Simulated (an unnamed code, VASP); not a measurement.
## Two plane-wave programs on Yb

```
CELL_PARAMETERS angstrom
0.00000 2.60966 2.60966
2.60966 0.00000 2.60966
2.60966 2.60966 0.00000
ATOMIC_POSITIONS crystal
Yb 0.00000 0.00000 0.00000
```

Alike in both runs: task single point; functional r2SCAN; k mesh 10 × 10 × 10; no spin polarisation.

|  | VASP | unnamed code |
| --- | --- | --- |
| version | VASP 6.6.1 | unnamed code |
| potentials or method | VASP PAW PBE potentials, release 64 (Yb) | plane waves (500 eV) with PAW, scalar-relativistic |
| plane-wave cutoff (eV) | 520 | 500 |
| occupations | methfessel-paxton of order 1, width 1 eV | cold, width 1 eV |
| valence electrons in the cell | 24 | 24 |

```csv
,VASP,unnamed code,unnamed code less VASP
pressure (GPa),-0.3,0.0,+0.26
```

VASP's potentials were made for PBE, not for r2SCAN.

Neither program's run includes spin-orbit coupling.

Cost of the runs:

|  | VASP | unnamed code |
| --- | --- | --- |
| wall time | not given | 4.3 s |
| run on | 1 core | 2 threads |
| processor | AMD EPYC 7R43 (Zen 3) | Arm Neoverse V2 |
| launch command | `mpirun -np 1 vasp_std > vasp.out` | `dft run input.yaml --threads 2 --pin off --max-ram 5120MiB --backend cpu --events-out ev --progress --plain --runs-dir out` |

Each run was timed once on a host shared with other jobs, which can slow it. A time includes anything else that the run computed. The unnamed code was a development build.
